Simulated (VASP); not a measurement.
Input of a VASP 6.6.1 run:

INCAR

```
PREC = Accurate
ENCUT = 600
EDIFF = 1E-6
ISMEAR = 0
SIGMA = 0.02
LREAL = F
LASPH = T
NELM = 120
ALGO = Normal
ISIF = 2
LWAVE = F
LCHARG = F
GGA = PE
NBANDS = 11
GGA_COMPAT = F
```

KPOINTS

```
regular mesh
0
Gamma
  10 10 10
```

File POSCAR:

```
BN
1.0
    0.0000000000      1.8301631833      1.8011704992
    1.8301631833      0.0000000000      1.8011704992
    1.8301631833      1.8301631833      0.0000000000
B N
1 1
Direct
    0.0000000000      0.0000000000      0.0000000000
    0.2500000000      0.2500000000      0.2500000000
```

Potentials or basis: VASP PAW PBE potentials, release 64 (B, N).

Command:

```sh
$ cat potpaw_PBE.64/B/POTCAR potpaw_PBE.64/N/POTCAR > POTCAR
$ mpirun -np 1 vasp_std > vasp.out
```

**Question.** What does it give for the band gap on the k mesh?

**Answer.** 4.16 eV (least direct gap 8.54 eV).

**Question.** What does it give for the pressure?

**Answer.** -4.9 GPa.

Stress tensor (GPa, compression positive):
```
-8.06  0.00  0.00
 0.00 -8.06  0.00
 0.00  0.00  1.36
```

Caveat: the cell differs from its parent crystal (strained cell); the stress differs along the axes, from -8 to 1 GPa. A k mesh can miss the band edges.

The PBE single point behind this (2 atoms in its input) took 11 s on one MPI rank of Intel Xeon 8481C. The host was shared, so the time is rough.
